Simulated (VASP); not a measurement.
# GdHg7F16 (a cell with a defect) in VASP: electric field gradients with PBE

Aim: the electric field gradients of GdHg7F16 (a cell with a defect) with PBE.

Program: VASP 6.6.1. These are calculated values, not measurements. Logs are shortened: lines on timing, memory, paths and dates and some standing lists are left out, and cuts for length are marked.

### 1 The cell of the first run

The cell holds a defect, 24 atoms: a = 7.835 Å, b = 7.835 Å, c = 7.835 Å, α = 60.00°, β = 60.00°, γ = 60.00°.

### 2 Electric field gradients, PBE, collinear spin, ferromagnetic start

Input file INCAR:

```
SYSTEM = GdHg7F16
ALGO     = Normal         ! electronic algorithm
EDIFF    = 1E-8           ! SCF threshold, eV
ENCUT    = 520            ! plane-wave cutoff, eV
GGA      = PE             ! functional
ISIF     = 2              ! what is computed and relaxed
ISMEAR   = -1             ! smearing method
ISPIN    = 2              ! spin polarisation
LASPH    = .TRUE.         ! aspherical terms in the spheres
LCHARG   = .FALSE.        ! write CHGCAR
LEFG     = .TRUE.       
LMAXMIX  = 6              ! l up to which the mixer works
LORBIT   = 11             ! projections on sites
LREAL    = Auto         
LWAVE    = .FALSE.        ! write WAVECAR
MAGMOM   = 7 0 0 0 0 0 0 0 0 0 0 0 0 0 0 0 0 0 0 0 0 0 0 0 ! initial moments
NBANDS   = 129            ! bands
NELECT   = 213.0        
NELM     = 150            ! most SCF steps
PREC     = Accurate       ! precision mode
SIGMA    = 0.01           ! smearing width, eV
```

Input file KPOINTS:

```
k-points
0
G
  3 3 3
  0 0 0
```

Input file POSCAR:

```
GdHg7F16
1.0
    0.0000000000      5.5400000000      5.5400000000
    5.5400000000      0.0000000000      5.5400000000
    5.5400000000      5.5400000000      0.0000000000
Gd Hg F
1 7 16
Direct
    0.0000000000      0.0000000000      0.0000000000
    0.0000000000      0.0000000000      0.5000000000
    0.0000000000      0.5000000000      0.0000000000
    0.0000000000      0.5000000000      0.5000000000
    0.5000000000      0.0000000000      0.0000000000
    0.5000000000      0.0000000000      0.5000000000
    0.5000000000      0.5000000000      0.0000000000
    0.5000000000      0.5000000000      0.5000000000
    0.1250000000      0.1250000000      0.1250000000
    0.1250000000      0.1250000000      0.6250000000
    0.1250000000      0.6250000000      0.1250000000
    0.1250000000      0.6250000000      0.6250000000
    0.6250000000      0.1250000000      0.1250000000
    0.6250000000      0.1250000000      0.6250000000
    0.6250000000      0.6250000000      0.1250000000
    0.6250000000      0.6250000000      0.6250000000
    0.3750000000      0.3750000000      0.3750000000
    0.3750000000      0.3750000000      0.8750000000
    0.3750000000      0.8750000000      0.3750000000
    0.3750000000      0.8750000000      0.8750000000
    0.8750000000      0.3750000000      0.3750000000
    0.8750000000      0.3750000000      0.8750000000
    0.8750000000      0.8750000000      0.3750000000
    0.8750000000      0.8750000000      0.8750000000
```

Potentials or basis: VASP PAW PBE potentials, release 64 (Gd, Hg, F).

Launch:

```console
> cat potpaw_PBE.64/Gd/POTCAR potpaw_PBE.64/Hg/POTCAR potpaw_PBE.64/F/POTCAR > POTCAR
> mpirun -np 1 vasp_std > vasp.out
```

OUTCAR:

```text
SYSTEM = GdHg7F16
   EDIFF = 1E-8
   ENCUT = 520
   GGA = PE
   ISIF = 2
   ISMEAR = -1
   ISPIN = 2
   LASPH = .TRUE.
   LORBIT = 11
   LREAL = Auto
   NELECT = 213.0
   NELM = 150
   PREC = Accurate

 ion  position               nearest neighbor table
   1  0.000  0.000  0.000-   9 2.40  24 2.40  11 2.40  13 2.40  20 2.40  22 2.40  23 2.40  10 2.40

   2  0.000  0.000  0.500-  10 2.40  23 2.40  12 2.40  14 2.40  19 2.40  21 2.40   9 2.40  24 2.40

   3  0.000  0.500  0.000-  11 2.40  22 2.40  12 2.40  15 2.40  18 2.40  21 2.40   9 2.40  24 2.40
[... 13 lines left out ...]
  11  0.125  0.625  0.125-   3 2.40   1 2.40   4 2.40   7 2.40
  12  0.125  0.625  0.625-   4 2.40   3 2.40   2 2.40   8 2.40
  13  0.625  0.125  0.125-   5 2.40   1 2.40   6 2.40   7 2.40
  14  0.625  0.125  0.625-   6 2.40   5 2.40   2 2.40   8 2.40
[... 8 lines left out ...]
  23  0.875  0.875  0.375-   2 2.40   1 2.40   4 2.40   6 2.40
  24  0.875  0.875  0.875-   1 2.40   2 2.40   3 2.40   5 2.40

  LATTYP: Found a face centered cubic cell.
 ALAT       =    11.0800000000

  Lattice vectors:

 A1 = (   0.0000000000,   5.5400000000,   5.5400000000)
 A2 = (   5.5400000000,   0.0000000000,   5.5400000000)
 A3 = (   5.5400000000,   5.5400000000,   0.0000000000)

Analysis of symmetry for initial positions (statically):
=====================================================================
 Subroutine PRICEL returns:
 Original cell was already a primitive cell.

 Routine SETGRP: Setting up the symmetry group for a
 face centered cubic supercell.

 Subroutine GETGRP returns: Found 48 space group operations
 (whereof 48 operations were pure point group operations)
 out of a pool of 48 trial point group operations.

The static configuration has the point symmetry O_h .

Analysis of symmetry for dynamics (positions and initial velocities):
=====================================================================
 Subroutine PRICEL returns:
 Original cell was already a primitive cell.

 Routine SETGRP: Setting up the symmetry group for a
 face centered cubic supercell.

 Subroutine GETGRP returns: Found 48 space group operations
 (whereof 48 operations were pure point group operations)
 out of a pool of 48 trial point group operations.

The dynamic configuration has the point symmetry O_h .

Analysis of structural, dynamic, and magnetic symmetry:
=====================================================================
 Subroutine PRICEL returns:
 Original cell was already a primitive cell.

 Routine SETGRP: Setting up the symmetry group for a
 face centered cubic supercell.

 Subroutine GETGRP returns: Found 48 space group operations
 (whereof 48 operations were pure point group operations)
 out of a pool of 48 trial point group operations.

The overall configuration has the point symmetry O_h .

 Subroutine INISYM returns: Found 48 space group operations
 (whereof 48 operations are pure point group operations),
 and found     1 'primitive' translations

----------------------------------------------------------------------------------------

                                     Primitive cell

  volume of cell :     340.0629

  direct lattice vectors                    reciprocal lattice vectors
     0.000000000  5.540000000  5.540000000    -0.090252708  0.090252708  0.090252708
     5.540000000  0.000000000  5.540000000     0.090252708 -0.090252708  0.090252708
     5.540000000  5.540000000  0.000000000     0.090252708  0.090252708 -0.090252708

  length of vectors
[... 141 lines left out ...]
   NGX = 29   NGY = 29   NGZ = 29

 number of electron     213.0000004 magnetization       7.0000002

 Free energy of the ion-electron system (eV)
  ---------------------------------------------------
  ext. energy  EPLUGINS =         0.00000000
  ---------------------------------------------------
  free energy    TOTEN  =       -85.64357903 eV

  energy without entropy =      -85.64357903  energy(sigma->0) =      -85.64357903

 E-fermi :  -0.2510     XC(G=0): -10.2032

 val. band max:       -0.6253690728   @ k =   0.0000   0.0000   0.0000
 cond. band min:       0.5350537407   @ k =   0.0000   0.0000   0.0000
 fundamental gap:      1.1604228135
 Fermi energy:        -0.2509831192

 spin component 1

 k-point     1 :       0.0000    0.0000    0.0000
  band No.  band energies     occupation
      1     -43.4507      1.00000
      2     -22.3240      1.00000
      3     -22.3240      1.00000
      4     -22.3240      1.00000
      5     -22.0485      1.00000
      6     -21.7251      1.00000
[... 473 lines left out ...]
    117       4.4106      0.00000
    118       5.4957      0.00000
 Fermi energy:        -0.2509831192

 spin component 2

 k-point     1 :       0.0000    0.0000    0.0000
  band No.  band energies     occupation
      1     -40.3362      1.00000
      2     -22.0396      1.00000
      3     -22.0396      1.00000
      4     -22.0396      1.00000
      5     -22.0375      1.00000
      6     -21.7223      1.00000
[... 473 lines left out ...]
    117       4.4280      0.00000
    118       6.2490      0.00000
 [bands above 118 left out]

------------------------ aborting loop because EDIFF is reached ----------------------------------------

  FORCE on cell =-STRESS in cart. coord.  units (eV):
  Direction    XX          YY          ZZ          XY          YZ          ZX
  --------------------------------------------------------------------------------------
  -------------------------------------------------------------------------------------
  Total        4.2298805      4.2298805      4.2298805      0.0000000     -0.0000000      0.0000000
  in kB       19.9287194     19.9287194     19.9287194      0.0000000     -0.0000000      0.0000000
  external PRESSURE =      19.9287194 kB  Pullay stress =       0.0000000 kB

 VOLUME and BASIS-vectors are now :
 -----------------------------------------------------------------------------
  energy-cutoff  :      520.00
  volume of cell :      340.06
      direct lattice vectors                 reciprocal lattice vectors
     0.000000000  5.540000000  5.540000000    -0.090252708  0.090252708  0.090252708
     5.540000000  0.000000000  5.540000000     0.090252708 -0.090252708  0.090252708
     5.540000000  5.540000000  0.000000000     0.090252708  0.090252708 -0.090252708

 POSITION                                       TOTAL-FORCE (eV/Angst)
 -----------------------------------------------------------------------------------
      0.00000      0.00000      0.00000        -0.000000     -0.000000      0.000000
      2.77000      2.77000      0.00000         0.000000      0.000000      0.000000
      2.77000      0.00000      2.77000         0.000000     -0.000000      0.000000
      5.54000      2.77000      2.77000         0.000000      0.000000      0.000000
      0.00000      2.77000      2.77000        -0.000000     -0.000000      0.000000
      2.77000      5.54000      2.77000        -0.000000      0.000000      0.000000
[... 16 lines left out ...]
      6.92500      6.92500      9.69500        -0.515723     -0.515723      0.515723
      9.69500      9.69500      9.69500         0.515723      0.515723      0.515723
 -----------------------------------------------------------------------------------
    total drift:                                0.000000      0.000000      0.000000

  FREE ENERGIE OF THE ION-ELECTRON SYSTEM (eV)
  ---------------------------------------------------
  free  energy   TOTEN  =       -85.6435790283 eV

  energy  without entropy=      -85.6435790283  energy(sigma->0) =      -85.64357903

 Electric field gradients (V/A^2)
---------------------------------------------------------------------
 ion       V_xx      V_yy      V_zz      V_xy      V_xz      V_yz
---------------------------------------------------------------------
   1      -0.000    -0.000     0.000    -0.000    -0.000    -0.000
   2      -0.580    -0.580     1.161    18.080     0.001     0.001
   3      -0.580     1.161    -0.580     0.001    18.080     0.001
   4       1.161    -0.581    -0.581     0.001     0.001   -18.078
   5       1.161    -0.580    -0.580     0.001     0.001    18.080
   6      -0.581     1.161    -0.581     0.001   -18.078     0.001
[... 16 lines left out ...]
  23       0.000     0.000    -0.000    -4.846     4.848     4.848
  24       0.000     0.000     0.000    -4.846    -4.846    -4.846
---------------------------------------------------------------------

 Electric field gradients after diagonalization (V/A^2)
 (convention: |V_zz| > |V_xx| > |V_yy|)
----------------------------------------------------------------------
 ion       V_xx      V_yy      V_zz     asymmetry (V_yy - V_xx)/ V_zz
----------------------------------------------------------------------
   1       0.000     0.000    -0.000       0.000
   2      17.500     1.161   -18.661       0.876
   3      17.500     1.161   -18.661       0.876
   4      17.497     1.161   -18.658       0.876
   5      17.500     1.161   -18.661       0.876
   6      17.497     1.161   -18.658       0.876
[... 16 lines left out ...]
  23       4.848     4.846    -9.694       0.000
  24       4.846     4.846    -9.691       0.000
----------------------------------------------------------------------

           NMR quadrupolar parameters

 Cq : quadrupolar parameter    Cq=e*Q*V_zz/h
 eta: asymmetry parameters     (V_yy - V_xx)/ V_zz
 Q  : nuclear electric quadrupole moment in mb (millibarn)
----------------------------------------------------------------------
 ion       Cq(MHz)       eta       Q (mb)
----------------------------------------------------------------------
   1      -0.000       0.000       1.000
   2      -0.045       0.876       1.000
   3      -0.045       0.876       1.000
   4      -0.045       0.876       1.000
   5      -0.045       0.876       1.000
   6      -0.045       0.876       1.000
[... 16 lines left out ...]
  23      -0.023       0.000       1.000
  24      -0.023       0.000       1.000
----------------------------------------------------------------------

 total charge

# of ion       s       p       d       f       tot
--------------------------------------------------
    1        2.010   5.654   0.309   7.019  14.991
    2        0.362   0.217   9.586   0.000  10.165
    3        0.362   0.217   9.586   0.000  10.165
    4        0.362   0.217   9.586   0.000  10.165
    5        0.362   0.217   9.586   0.000  10.165
    6        0.362   0.217   9.586   0.000  10.165
[... 16 lines left out ...]
   23        1.742   4.318   0.000   0.000   6.061
   24        1.742   4.318   0.000   0.000   6.061
--------------------------------------------------
tot         32.433  76.017  67.410   7.019 182.878

 magnetization (x)

# of ion       s       p       d       f       tot
--------------------------------------------------
    1       -0.011  -0.091   0.023   6.867   6.789
    2        0.000   0.000   0.000   0.000   0.000
    3        0.000   0.000   0.000   0.000   0.000
    4        0.000   0.000   0.000   0.000   0.000
    5        0.000   0.000   0.000   0.000   0.000
    6        0.000   0.000   0.000   0.000   0.000
[... 16 lines left out ...]
   23        0.000   0.001   0.000   0.000   0.001
   24        0.000   0.001   0.000   0.000   0.001
--------------------------------------------------
tot         -0.008  -0.081   0.024   6.867   6.802
```

It took 13 min on 1 thread of Intel Xeon 6975P-C (Granite Rapids), shared host; peak memory 0.79 GiB.

Results:

```yaml
Free_energy: -85.6436 eV
Largest_force: 0.893 eV/Å
Net_moment: 7.00 μB per cell
Site_moments: Gd +6.79; Hg +0.00; F +0.00 μB
Largest_electric_field_gradient_by_atom: Gd +0.0; Hg -18.7, -0.0 (each value once); F -9.7, -4.8 (each value once) V/Å²
Valence_electrons_inside_the_program's_atomic_spheres: Gd 14.99; Hg 10.16; F 6.06, 6.03 (each value once)
```

Forces on the atoms (eV/Å):
```
Gd   0.000  0.000  0.000
Hg   0.000  0.000  0.000
Hg   0.000  0.000  0.000
Hg   0.000  0.000  0.000
Hg   0.000  0.000  0.000
Hg   0.000  0.000  0.000
Hg   0.000  0.000  0.000
Hg   0.000  0.000  0.000
F   -0.516 -0.516 -0.516
F    0.516  0.516 -0.516
F    0.516 -0.516  0.516
F    0.084 -0.084 -0.084
F   -0.516  0.516  0.516
F   -0.084  0.084 -0.084
F   -0.084 -0.084  0.084
F    0.084  0.084  0.084
F   -0.084 -0.084 -0.084
F    0.084  0.084 -0.084
F    0.084 -0.084  0.084
F    0.516 -0.516 -0.516
F   -0.084  0.084  0.084
F   -0.516  0.516 -0.516
F   -0.516 -0.516  0.516
F    0.516  0.516  0.516
```

Electric field gradients, principal values (V/Å²):
| atom | least | middle | greatest (by size) |
| --- | --- | --- | --- |
| 1 Gd | 0.000 | 0.000 | 0.000 |
| 2 Hg | 1.161 | 17.500 | -18.661 |
| 3 Hg | 1.161 | 17.500 | -18.661 |
| 4 Hg | 1.161 | 17.497 | -18.658 |
| 5 Hg | 1.161 | 17.500 | -18.661 |
| 6 Hg | 1.161 | 17.497 | -18.658 |
| 7 Hg | 1.161 | 17.497 | -18.658 |
| 8 Hg | -0.001 | -0.001 | 0.001 |
| 9 F | 4.846 | 4.846 | -9.691 |
| 10 F | 4.846 | 4.848 | -9.694 |
| 11 F | 4.846 | 4.848 | -9.694 |
| 12 F | 2.403 | 2.405 | -4.808 |
| 13 F | 4.846 | 4.848 | -9.694 |
| 14 F | 2.403 | 2.405 | -4.808 |
| 15 F | 2.403 | 2.405 | -4.808 |
| 16 F | 2.403 | 2.403 | -4.805 |
| 17 F | 2.403 | 2.403 | -4.805 |
| 18 F | 2.403 | 2.405 | -4.808 |
| 19 F | 2.403 | 2.405 | -4.808 |
| 20 F | 4.846 | 4.848 | -9.694 |
| 21 F | 2.403 | 2.405 | -4.808 |
| 22 F | 4.846 | 4.848 | -9.694 |
| 23 F | 4.846 | 4.848 | -9.694 |
| 24 F | 4.846 | 4.846 | -9.691 |

Caveat: the cell carries a net charge on a neutralising background, which shifts energy and pressure; the cell is charged against a uniform background, so pressure and absolute levels hang on convention; without QUAD_EFG the Cq values of the log hold for a quadrupole moment of 1 mb, not for the nuclei; spin-orbit coupling is left out, which moves the levels of the heavy elements; semilocal functionals describe open f shells poorly, which spoils levels, moments and volumes. The state reached can hang on the start; a lower one may exist.
